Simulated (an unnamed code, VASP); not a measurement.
**Two plane-wave programs on KMgF3**

```xyz
5
Lattice="3.9882 -0.0953 -0.0953 -0.0953 3.9882 -0.0953 -0.0953 -0.0953 3.9882" Properties=species:S:1:pos:R:3 pbc="T T T"
K     1.8988    1.8988    1.8988
Mg    0.0000    0.0000    0.0000
F     1.9941   -0.0476   -0.0476
F    -0.0476    1.9941   -0.0476
F    -0.0476   -0.0476    1.9941
```

Alike in both runs: task single point; functional PBEsol; k mesh 6 × 6 × 6; occupations gaussian, width 0.05 eV; no spin polarisation.

```csv
,VASP,unnamed code
version,VASP 6.6.1,unnamed code
potentials or method,"VASP PAW PBE potentials, release 64 (K_sv, Mg, F)","scalar-relativistic, plane waves, PAW"
plane-wave cutoff (eV),600,420
valence electrons in the cell,32,40
```

```tsv
	VASP	unnamed code	unnamed code less VASP
gap on the k mesh at the Fermi level (eV)	7.05	7.07	+0.022
least direct gap on the mesh (eV)	7.25	7.27	+0.021
pressure (GPa)	-0.1	0.4	+0.48
traceless stress, the component that is largest in VASP (GPa)	2.23	2.20	-0.032
```

VASP's potentials were made for PBE, not for PBEsol. VASP's potentials hold 32 valence electrons a cell and the unnamed code's 40, so a difference there can come from the potentials and not from the codes.

Time and hardware:

- unnamed code: 2.7 s of wall time on 1 thread of an Arm Neoverse V1, started by `dft run input.yaml --threads 1 --pin off --max-ram 2560MiB --backend cpu --events-out ev --progress --plain --runs-dir out`.

Each time is that of a single run on a host shared with other jobs, which can slow it. A run may also have computed things that aren't shown. The unnamed code was a development build.
